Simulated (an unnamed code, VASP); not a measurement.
One calculation of Al8H, two programs

```
Al H
1.0
     5.71352    0.00000    0.00000
     0.00000    8.08013    0.00000
     0.00000    0.00000   22.24328
Al H
16 2
Cartesian
  1.4284 2.0200 4.0000
  1.4284 6.0601 4.0000
  4.2851 2.0200 4.0000
  4.2851 6.0601 4.0000
  0.0000 0.0000 5.4284
  0.0000 4.0401 5.4284
  2.8568 0.0000 5.4284
  2.8568 4.0401 5.4284
  1.4284 2.0200 6.9012
  1.4284 6.0601 6.9012
  4.2851 2.0200 6.9012
  4.2851 6.0601 6.9012
  0.0000 0.0000 8.2433
  0.0000 4.0401 8.2433
  2.8568 0.0000 8.2433
  2.8568 4.0401 8.2433
  4.2851 -0.7475 8.6933
  4.2851 0.7475 8.6933
```

Alike in both runs: task single point; functional PBE; k mesh 5 × 4 × 1; occupations gaussian, width 0.1 eV; no spin polarisation.

```csv
,VASP,unnamed code
version,VASP 6.6.1,unnamed code
potentials or method,"VASP PAW PBE potentials, release 64 (Al, H)","scalar-relativistic, plane waves, PAW"
plane-wave cutoff (eV),520,420
valence electrons in the cell,50,50
```

```tsv
	VASP	unnamed code	unnamed code less VASP
gap on the k mesh at the Fermi level (eV)	none	none	-
rms of the force components (eV/Å)	0.606	0.606	+0.0004
```

Atom by atom the forces differ by 0.001 eV/Å (rms over components). A gap of «none» marks a metal or a gap that the smearing closes.

How long it took:

- unnamed code: 35 s of wall time on 1 thread of an Arm Neoverse V2, started by `dft run input.yaml --threads 1 --pin off --max-ram 3072MiB --backend cpu --events-out ev --progress --plain --runs-dir out`.

Each time is that of a single run on a shared host, so it is rough. A time includes anything else that the run computed. The unnamed code was a development build.
